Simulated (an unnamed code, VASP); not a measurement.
## One calculation of Pt, two programs

```
Pt
1.0
     2.47330    0.00000    0.00000
     0.00000    2.47330    0.00000
     0.00000    0.00000    2.47490
Pt
1
Cartesian
  1.2366 1.2366 1.2375
```

Alike in both runs: task relaxation of cell and atoms; functional PBE; k mesh 8 × 8 × 8; occupations gaussian, width 0.1 eV; no spin polarisation.

|  | VASP | unnamed code |
| --- | --- | --- |
| version | VASP 6.6.1 | unnamed code |
| potentials or method | VASP PAW PBE potentials, release 64 (Pt), cutoff 600 eV | scalar-relativistic, plane waves, PAW |
| valence electrons in the cell | 10 | 18 |

```tsv
	VASP	unnamed code	unnamed code less VASP
gap on the k mesh at the Fermi level, each at its own relaxed structure (eV)	none	none	-
relaxed volume (Å³/atom)	18.08	18.11	+0.036
relaxed length of the cell vector where the two differ most in proportion (Å)	2.624	2.626	+0.0018
```

A gap of «none» marks a metal or a gap that the smearing closes. VASP's potentials hold 10 valence electrons a cell and the unnamed code's 18, so a difference there can come from the potentials and not from the codes.

Spin-orbit coupling is off throughout. Noted on VASP's run: the volume moved by over 15 %.

Cost of the runs:

|  | VASP | unnamed code |
| --- | --- | --- |
| wall time | not given | 5 s |
| run on | 1 core | 1 thread |
| processor | Intel Xeon 8259CL | Intel Xeon at 2.7 GHz |
| launch command | `mpirun -np 1 vasp_std > vasp.out` | `dft run input.yaml --threads 1 --pin off --max-ram 2560MiB --backend cpu --events-out ev --progress --plain --runs-dir out` |

Each run was timed once on a host shared with other jobs, which can slow it. The unnamed code's time covers its whole relaxation, of 5 steps. The unnamed code was a development build. These times show the scale of the cost.
